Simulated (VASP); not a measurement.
Si:

```
CELL_PARAMETERS angstrom
0.00000 2.72211 2.72211
2.72211 0.00000 2.72211
2.72211 2.72211 0.00000
ATOMIC_POSITIONS crystal
Si 0.45662 0.49711 0.52966
Si 0.79338 0.75289 0.72034
```

| Property | Result |
| --- | --- |
| Program | VASP 6.6.1 |
| Task | relaxation of cell and atoms |
| Functional | r2SCAN |
| Potentials or basis | VASP PAW PBE potentials, release 64 (Si) |
| Cutoff | 600 eV |
| k mesh | 8 × 8 × 8 |
| Occupations | gaussian, width 0.05 eV |
| Spin | no spin polarisation |

At the start: pressure 3.7 GPa; volume 20.17 Å³/atom.

Where does the relaxation end?

Over 14 steps the energy falls by 355.8 meV/atom and the volume is 20.12 Å³/atom (-0.2 %); space group P-1 (No. 2, to 0.1 Å) before, Fd-3m (No. 227, to 0.1 Å).

Step by step:
| step | energy change (eV) | largest force (eV/Å) | pressure (GPa) | volume (Å³) |
| --- | --- | --- | --- | --- |
| 1 | 0.0000 | 5.1677 | 3.72 | 40.34 |
| 2 | 0.0197 | 1.7598 | 3.08 | 42.77 |
| 3 | -0.5920 | 1.1483 | -2.47 | 41.40 |
| 4 | -0.5963 | 1.1744 | -2.44 | 41.33 |
| 5 | -0.5973 | 1.2171 | -2.38 | 41.27 |
| 6 | -0.6768 | 0.4492 | 1.19 | 39.85 |
| 7 | -0.6838 | 0.1089 | 0.23 | 40.16 |
| 8 | -0.7084 | 0.2179 | 0.51 | 40.04 |
| 9 | -0.7084 | 0.2224 | 0.52 | 40.04 |
| 10 | -0.7111 | 0.1003 | -0.21 | 40.34 |
| 11 | -0.7114 | 0.0619 | -0.05 | 40.27 |
| 12 | -0.7116 | 0.0220 | -0.02 | 40.25 |
| 13 | -0.7116 | 0.0154 | -0.02 | 40.26 |
| 14 | -0.7116 | 0.0024 | 0.01 | 40.24 |

Final structure:
```
CELL_PARAMETERS angstrom
0.00034 2.72096 2.71814
2.72033 0.00047 2.72015
2.72043 2.72007 0.00014
ATOMIC_POSITIONS crystal
Si 0.50002 0.49999 0.50001
Si 0.74998 0.75001 0.74999
```

Caveat: the PAW data sets were made with another functional, which shifts forces and pressure a little.

Cost: the r2SCAN cell relaxation behind this (2 atoms in its input) took 19 min of wall time on one MPI rank of Intel Xeon 6975P-C (Granite Rapids). Command: `mpirun -np 1 vasp_std > vasp.out`. The host was shared with other jobs.
